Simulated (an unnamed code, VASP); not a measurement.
# ScGa3N2 in VASP and in the unnamed code

Contents of INCAR:

```
  PREC = Accurate
  ENCUT = 600
  EDIFF = 1E-7
  ISMEAR = 0
  SIGMA = 0.15
  LREAL = F
  LASPH = T
  NELM = 80
  ALGO = Normal
  ISIF = 3
  LWAVE = F
  LCHARG = F
  GGA = PE
  IBRION = 2
  NSW = 36
  EDIFFG = -0.08
```

The input KPOINTS:

```
regular mesh
0
Gamma
  4 4 2
```

The input POSCAR:

```
ScGa3N2
1.0
    3.7900394500      0.0000000000      0.0000000000
   -1.8950197300      3.2822704500      0.0000000000
    0.0000000000      0.0000000000      9.1858481900
Sc Ga N
1 3 2
Direct
    0.3333333300      0.6666666700      0.6628438200
    0.0000000000      0.0000000000      0.2506069500
    0.6666666700      0.3333333300      0.5939947400
    0.3333333300      0.6666666700      0.9075262000
    0.0000000000      0.0000000000      0.9967239500
    0.6666666700      0.3333333300      0.3383043100
```

Input for the unnamed code:

```yaml
crystal:
  lattice:
    - [3.79003945, 0.0, 0.0]
    - [-1.89501973, 3.28227045, 0.0]
    - [0.0, 0.0, 9.18584819]
  atoms:
    - { symbol: Sc, position: [0.33333333, 0.66666667, 0.66284382] }
    - { symbol: Ga, position: [0.0, 0.0, 0.25060695] }
    - { symbol: Ga, position: [0.66666667, 0.33333333, 0.59399474] }
    - { symbol: Ga, position: [0.33333333, 0.66666667, 0.9075262] }
    - { symbol: "N", position: [0.0, 0.0, 0.99672395] }
    - { symbol: "N", position: [0.66666667, 0.33333333, 0.33830431] }
basis:
  ecutwfc: 420
kpoints:
  mp_grid: { grid: [4, 4, 2] }
hamiltonian:
  xc: pbe
scf:
  occupations: { method: gaussian, width: 0.15 }
  lower_state_search: "off"
output:
  forces: true
  stress: true
  eigenvalues: true
relax:
  adjacent_minimum: "off"
  f_tol: 0.08
  max_steps: 16
  cell: { stress_tol: 0.8 }
```

Change from the starting cell: species swapped into the MnHg2Te3 type (P3m1, No. 156).

Alike in both runs: task relaxation of cell and atoms; functional PBE; k mesh 4 × 4 × 2; occupations gaussian, width 0.15 eV; no spin polarisation.

|  | VASP | unnamed code |
| --- | --- | --- |
| version | VASP 6.6.1 | unnamed code |
| potentials or method | VASP PAW PBE potentials, release 64 (Sc_sv, Ga_d, N), cutoff 600 eV | scalar-relativistic, plane waves, PAW |
| valence electrons in the cell | 60 | 60 |

VASP gave:

| Item | Value |
| --- | --- |
| gap on the k mesh at the Fermi level, each at its own relaxed structure (eV) | 0.12 |
| relaxed volume (Å³/atom) | 15.60 |
| relaxed length of the cell vector where the two differ most in proportion (Å) | 10.541 |

Problem. Which values does the unnamed code return?

Solution. gap on the k mesh at the Fermi level, each at its own relaxed structure (eV): 0.11; relaxed volume (Å³/atom): 15.59; relaxed length of the cell vector where the two differ most in proportion (Å): 10.559.

The k mesh is coarse, so the values compare programs but aren't converged. Noted on VASP's run: the volume moved by over 15 %.

Time and hardware:

- unnamed code: 88 s of wall time on 1 thread of an Arm Neoverse N1, started by `dft run input.yaml --threads 1 --pin off --max-ram 2560MiB --backend cpu --events-out ev --progress --plain --runs-dir out`.

Each time is that of a single run on a host shared with other jobs, which can slow it. The unnamed code's time covers its whole relaxation, of 12 steps. The unnamed code was a development build. These times show the scale of the cost.
